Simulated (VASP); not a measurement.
Set up this calculation in VASP 6.6.1, as the native input.

| Item | Value |
| --- | --- |
| Task | single point |
| Functional | PBE |
| Dispersion | D3(BJ) |
| Potentials or basis | VASP PAW PBE potentials, release 64 (C, O, H) |
| Cutoff | 520 eV |
| k mesh | 1 × 1 × 1 |
| Occupations | fermi-dirac, width 0.05 eV |
| Spin | no spin polarisation |
| Dipole correction | no |
| Further INCAR settings | LREAL = Auto; ALGO = Normal; EDIFF = 1e-06; NBANDS = 66 |

The structure of H4CO lies in POSCAR:

```
H4CO
1.0
    7.6185600000      0.0000000000      0.0000000000
    0.0000000000      7.6185600000      0.0000000000
    0.0000000000      0.0000000000      7.6185600000
C O H
6 6 24
Direct
    0.2964470976      0.9449029738      0.4991756972
    0.7255964382      0.5872763357      0.5430553805
    0.2724005586      0.3308367986      0.7563109039
    0.0200169061      0.2853295111      0.2439043599
    0.4765598748      0.6817823841      0.0927603117
    0.8438733829      0.0698294691      0.7661552839
    0.3191154234      0.7969222530      0.6069650958
    0.6260369414      0.4598375546      0.4316169985
    0.2902779528      0.1771200857      0.8644021967
   -0.1711478285      0.2512679561      0.2497716104
    0.3668147261      0.5929466986      0.2103022093
    0.7420168641      0.0776787214      0.9261067708
    0.3598711568      1.0606335055      0.5573887979
    0.3068690146      0.6993053805      0.5328697287
    0.3452752226      0.9283512895      0.3530588458
    0.1577988491      0.9613365255      0.4790669103
    0.6264307166      0.6946719590      0.5508915071
    0.7093991515      0.3936176915      0.3474409862
    0.7566259241      0.5202557964      0.6726336736
    0.8373104629      0.6308147471      0.4624233451
    0.1395801831      0.3149282804      0.7015367734
    0.4110356813      0.1571688088      0.8866767473
    0.2854213920      0.4465017011      0.8527464508
    0.3693086358      0.3425056704      0.6513435610
    0.0433021463      0.3818438130      0.3528750840
   -0.2020591818      0.2222861013      0.1335160450
    0.0934297295      0.1663306452      0.2800660492
    0.0695013231      0.3470734627      0.1209808678
    0.3819881972      0.7480547505      0.0080330141
    0.4480374244      0.5556430612      0.3118962114
    0.5621534778      0.7781785534      0.1692445817
    0.5717353411      0.5893764701      0.0205681914
    0.8454878612      0.2033848916      0.7116174185
    0.7446420321     -0.0471873950      0.9514133905
    0.9753943002      0.0069041919      0.7862771967
    0.7873928931     -0.0148978285      0.6726730511
```

One way to write it, as run:

INCAR

```
  PREC = Accurate
  ENCUT = 520
  EDIFF = 1E-6
  ISMEAR = -1
  SIGMA = 0.05
  LREAL = Auto
  LASPH = True
  NELM = 120
  ALGO = Normal
  ISIF = 2
  LWAVE = False
  LCHARG = False
  GGA = PE
  IVDW = 12
  NBANDS = 66
  GGA_COMPAT = False
```

KPOINTS

```
Automatic mesh
0
Gamma
  1 1 1
```

Potentials or basis: VASP PAW PBE potentials, release 64 (C, O, H).

Command:

```bash
$ cat potpaw_PBE.64/C/POTCAR potpaw_PBE.64/O/POTCAR potpaw_PBE.64/H/POTCAR > POTCAR
$ mpirun -np 1 vasp_gam > vasp.out
```

Results of the run:

| Property | Result |
| --- | --- |
| Pressure | -0.8 GPa |
| Largest force | 2.434 eV/Å |
| Band gap on the k mesh | 4.33 eV |
| Dispersion energy per atom | -0.030 eV |

Caveat: the k points lie up to 0.82 Å⁻¹ apart.

Run time: 84 s on 1 thread of Intel(R) Xeon(R) Processor (Emerald Rapids) (shared host), peak memory 0.52 GiB.
